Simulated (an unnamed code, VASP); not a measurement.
AlNi: VASP beside the unnamed code

The input INCAR:

```
ALGO = Fast
EDIFF = 1E-6
EDIFFG = -0.005
ENCUT = 600
GGA = PS
IBRION = 2
ISIF = 3
ISMEAR = 0
LASPH = T
LCHARG = F
LREAL = F
LWAVE = F
NELM = 80
NSW = 100
PREC = Accurate
SIGMA = 0.1
```

Contents of KPOINTS:

```
k-points
0
Gamma
  16 16 14
```

POSCAR

```
AlNi
1.0
    1.9386940000     -1.9531901500      0.0000000000
    1.9386940000      1.9531901500      0.0000000000
    0.0000000000      0.0000000000      3.0994300413
Al Ni
1 1
Direct
    0.0000000000      0.0000000000      0.0000000000
    0.5000000000      0.5000000000      0.5000000000
```

Input for the unnamed code:

```yaml
crystal:
  lattice:
    - [1.938694, -1.95319015, 0.0]
    - [1.938694, 1.95319015, 0.0]
    - [0.0, 0.0, 3.0994300413]
  atoms:
    - { symbol: Al, position: [0.0, 0.0, 0.0] }
    - { symbol: Ni, position: [0.5, 0.5, 0.5] }
basis:
  ecutwfc: 420
kpoints:
  mp_grid: { grid: [16, 16, 14] }
hamiltonian:
  xc: pbesol
scf:
  occupations: { method: gaussian, width: 0.1 }
output:
  forces: true
  stress: true
  eigenvalues: true
relax:
  adjacent_minimum: "off"
  f_tol: 0.005
  max_steps: 80
  cell: { stress_tol: 0.05 }
```

Alike in both runs: task relaxation of cell and atoms; functional PBEsol; k mesh 16 × 16 × 14; occupations gaussian, width 0.1 eV; no spin polarisation.

|  | VASP | unnamed code |
| --- | --- | --- |
| version | VASP 6.6.1 | unnamed code |
| potentials or method | VASP PAW PBE potentials, release 64 (Al, Ni) | scalar-relativistic, plane waves, PAW |
| plane-wave cutoff (eV) | 600 | 420 |
| valence electrons in the cell | 13 | 21 |

The unnamed code gave:

| Quantity | Value |
| --- | --- |
| gap on the k mesh at the Fermi level, each at its own relaxed structure (eV) | none |
| relaxed volume (Å³/atom) | 11.72 |
| relaxed length of the cell vector where the two differ most in proportion (Å) | 2.869 |

Question: What did VASP give for the same quantities?

Answer: gap on the k mesh at the Fermi level, each at its own relaxed structure (eV): none; relaxed volume (Å³/atom): 11.72; relaxed length of the cell vector where the two differ most in proportion (Å): 2.868.

VASP's potentials were made for PBE, not for PBEsol. A gap of «none» marks a metal or a gap that the smearing closes. VASP's potentials hold 13 valence electrons a cell and the unnamed code's 21, so a difference there can come from the potentials and not from the codes.

How long it took:

|  | VASP | unnamed code |
| --- | --- | --- |
| wall time | not given | 255 s |
| run on | 1 core | 1 thread |
| processor | Intel Xeon 6975P-C (Granite Rapids) | Intel Xeon at 2.5 GHz (Skylake/Cascade Lake) |
| launch command | `mpirun -np 1 vasp_std > vasp.out` | `dft run input.yaml --threads 1 --pin off --max-ram 2560MiB --backend cpu --events-out ev --progress --plain --runs-dir out` |

Each run was timed once on a host shared with other jobs, which can slow it. The unnamed code's time covers its whole relaxation, of 8 steps. The unnamed code was a development build. These times show the scale of the cost.
